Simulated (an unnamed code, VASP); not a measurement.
**GaN2: VASP beside the unnamed code**

```
Ga N
1.0
     3.40322    0.00000    0.00000
    -1.70161    2.94728    0.00000
     0.00000    0.00000    3.07603
Ga N
1 2
Direct
  0.00000 0.00000 0.00000
  0.66667 0.33333 0.50000
  0.33333 0.66667 0.50000
```

Alike in both runs: functional PBE; k mesh 15 × 15 × 14; occupations gaussian, width 0.1 eV; no spin polarisation.

The unnamed code relaxed the structure, and its values are those at the end. VASP's run is a single point on that final structure, the one shown.

```csv
,VASP,unnamed code
version,VASP 6.6.1,unnamed code
potentials or method,"VASP PAW PBE potentials, release 64 (Ga_d, N), cutoff 520 eV","scalar-relativistic, plane waves, PAW"
valence electrons in the cell,23,23
```

|  | VASP | unnamed code | unnamed code less VASP |
| --- | --- | --- | --- |
| gap on the k mesh at the Fermi level (eV) | none | none | - |
| pressure (GPa) | 0.1 | 0.0 | -0.12 |

A gap of «none» marks a metal or a gap that the smearing closes.
